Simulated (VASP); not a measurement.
Write the native input for VASP 6.6.1 that does the following.

```
Task                   : single point
Functional             : PBE
Potentials or basis    : VASP PAW PBE potentials, release 64 (N)
Cutoff                 : 600 eV
k mesh                 : 4 × 4 × 4
Occupations            : fermi-dirac, width 0.1 eV
Spin                   : no spin polarisation
Dipole correction      : no
Further INCAR settings : ALGO = Normal; EDIFF = 1e-06; NBANDS = 12
```

The structure of N lies in POSCAR:

```
N
1.0
   -2.0936367330      0.0000000000      2.0936367330
    0.0000000000      2.0936367330      2.0936367330
   -2.0936367330      2.0936367330      0.0000000000
N
2
Direct
    0.0000000000      0.0000000000      0.0000000000
    0.2500000000      0.2500000000      0.2500000000
```

These files were run (other wordings do the same):

INCAR

```
PREC = Accurate
ENCUT = 600
EDIFF = 1E-6
ISMEAR = -1
SIGMA = 0.1
LREAL = F
LASPH = T
NELM = 120
ALGO = Normal
ISIF = 2
LWAVE = F
LCHARG = F
GGA = PE
NBANDS = 12
GGA_COMPAT = F
```

KPOINTS

```
regular mesh
0
Gamma
  4 4 4
```

Potentials or basis: VASP PAW PBE potentials, release 64 (N).

Command:

```sh
$ cat potpaw_PBE.64/N/POTCAR > POTCAR
$ mpirun -np 1 vasp_std > vasp.out
```

Results of the run:

* Pressure: -4.7 GPa
* Band gap on the k mesh: zero (bands 5 and 6 overlap by 1.73 eV)

Caveat: the k points lie up to 0.65 Å⁻¹ apart, too coarse for converged energies and pressures of a metal.

Run time: 2.8 s on 1 thread of Intel(R) Xeon(R) Processor (Emerald Rapids), on a shared host, peak memory 0.12 GiB.
